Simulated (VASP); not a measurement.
Here is a VASP 6.6.1 calculation.

Contents of INCAR:

```
  ALGO = Normal
  EDIFF = 1E-6
  ENCUT = 500
  GGA = RP
  GGA_COMPAT = False
  ISIF = 2
  ISMEAR = -1
  LASPH = True
  LCHARG = False
  LREAL = False
  LWAVE = False
  NBANDS = 19
  NELM = 120
  PREC = Accurate
  SIGMA = 0.1
```

KPOINTS

```
k-points
0
Gamma
  11 11 11
```

Contents of POSCAR:

```
Ti
1.0
    0.0000000000      2.9872348922      2.9872348922
    2.9872348922      0.0000000000      2.9872348922
    2.9872348922      2.9872348922      0.0000000000
Ti
2
Direct
    0.1250000000      0.1250000000      0.1250000000
    0.8750000000      0.8750000000      0.8750000000
```

Potentials or basis: VASP PAW PBE potentials, release 64 (Ti_sv).

Run with:

```bash
$ cat potpaw_PBE.64/Ti_sv/POTCAR > POTCAR
$ mpirun -np 1 vasp_std > vasp.out
```

Q: Predict the pressure.

A: -1.7 GPa.

Q: Predict the band gap on the k mesh.

A: Zero (bands 12 and 13 overlap by 0.18 eV).

Caveat: the PAW data sets were made with another functional, which shifts forces and pressure a little.

The RPBE single point behind this (2 atoms in its input) took 41 s (wall time) on one MPI rank of Intel Xeon (Emerald Rapids). The host was shared with other jobs.
